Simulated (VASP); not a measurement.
**ScAl2As3: single point with PBE**

ScAl2As3:

```
CELL_PARAMETERS angstrom
4.64374 0.00000 0.00000
0.00000 4.64374 0.00000
0.00000 0.00000 7.53334
ATOMIC_POSITIONS crystal
Sc 0.50000 0.50000 0.00000
Al 0.00000 0.50000 0.50000
Al 0.50000 0.00000 0.50000
As 0.00000 0.00000 0.83738
As 0.00000 0.00000 0.16262
As 0.00000 0.00000 0.50000
```

The cell was generated, and may not be a known phase.

```json
{"Program": "VASP 6.6.1", "Task": "single point", "Functional": "PBE", "Potentials or basis": "VASP PAW PBE potentials, release 64 (Sc_sv, Al, As)", "Cutoff": "500 eV", "k mesh": "4 × 4 × 3", "Occupations": "gaussian, width 0.2 eV", "Spin": "no spin polarisation", "Dipole correction": "no", "Further INCAR settings": "ALGO = Normal; EDIFF = 1e-06; NBANDS = 25"}
```

* Pressure: 0.4 GPa
* Largest force: 0.016 eV/Å
* Band gap on the k mesh: zero (bands 16 and 17 overlap by 1.11 eV)

Forces on the atoms (eV/Å):
```
Sc   0.000  0.000  0.000
Al   0.000  0.000  0.000
Al   0.000  0.000  0.000
As   0.000  0.000 -0.016
As   0.000  0.000  0.016
As   0.000  0.000  0.000
```

Stress tensor (GPa, compression positive):
```
0.37 0.00 0.00
0.00 0.37 0.00
0.00 0.00 0.55
```

Levels at points of the mesh, in eV from the Fermi level:
| k point | band 12 | band 13 | band 14 | band 15 | band 16 | band 17 | band 18 | band 19 | band 20 | band 21 |
| --- | --- | --- | --- | --- | --- | --- | --- | --- | --- | --- |
| (0.00, 0.00, 0.00) | -2.41 | -2.23 | -1.67 | -1.67 | -0.81 | -0.81 | -0.03 | 0.43 | 0.49 | 0.75 |
| (0.50, 0.00, 0.00) | -2.52 | -2.46 | -2.00 | -1.98 | -0.15 | 0.14 | 0.35 | 0.55 | 0.66 | 0.79 |
| (0.50, 0.50, 0.00) | -2.63 | -2.35 | -2.35 | -2.31 | -2.20 | 0.82 | 0.85 | 0.92 | 1.10 | 1.12 |

It took 62 s on 1 thread of Intel(R) Xeon(R) Processor (Emerald Rapids) (shared host), peak memory 0.27 GiB.
